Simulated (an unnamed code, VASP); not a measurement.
One calculation of ZnOs2O4, two programs

```xyz
14
Lattice="0.0000 4.3756 4.3756 4.3756 0.0000 4.3756 4.3756 4.3756 0.0000" Properties=species:S:1:pos:R:3 pbc="T T T"
Zn    1.0939    1.0939    1.0939
Zn    7.6573    7.6573    7.6573
Os    4.3756    4.3756    4.3756
Os    4.3756    2.1878    2.1878
Os    2.1878    2.1878    4.3756
Os    2.1878    4.3756    2.1878
O     2.2582    2.2582    2.2582
O     6.4930    4.4460    4.4460
O     4.3052    4.3052    2.2582
O     4.4460    6.4930    4.4460
O     2.2582    4.3052    4.3052
O     6.4930    6.4930    6.4930
O     4.3052    2.2582    4.3052
O     4.4460    4.4460    6.4930
```

Alike in both runs: functional r2SCAN; k mesh 7 × 7 × 7; no spin polarisation.

The unnamed code relaxed the structure, and its values are those at the end. VASP's run is a single point on that final structure, the one shown.

|  | VASP | unnamed code |
| --- | --- | --- |
| version | VASP 6.6.1 | unnamed code |
| potentials or method | VASP PAW PBE potentials, release 64 (Zn, Os, O), cutoff 660 eV | PAW plane waves |
| occupations | fermi-dirac, width 0.1 eV | fermi-dirac |
| valence electrons in the cell | 104 | 136 |

The unnamed code gave:

| Item | Value |
| --- | --- |
| pressure (GPa) | -11.8 |
| rms of the force components (eV/Å) | 0.007 |

Task: Estimate VASP's values.

Result: Pressure (GPa): -9.9; rms of the force components (eV/Å): 0.049.

VASP's potentials were made for PBE, not for r2SCAN. VASP's potentials hold 104 valence electrons a cell and the unnamed code's 136, so a difference there can come from the potentials and not from the codes. The unnamed code's warnings: stress scf threshold loose.

Spin-orbit coupling is off throughout.

How long it took:

- unnamed code: 160 s of wall time on 2 threads of an Arm Neoverse V1, started by `dft run input.yaml --threads 2 --pin off --max-ram 2560MiB --backend cpu --events-out ev --progress --plain --runs-dir out`.

Each time is that of a single run on a host shared with other jobs, which can slow it. The unnamed code's time covers its whole relaxation, of 4 steps. The unnamed code was a development build. These times show the scale of the cost.
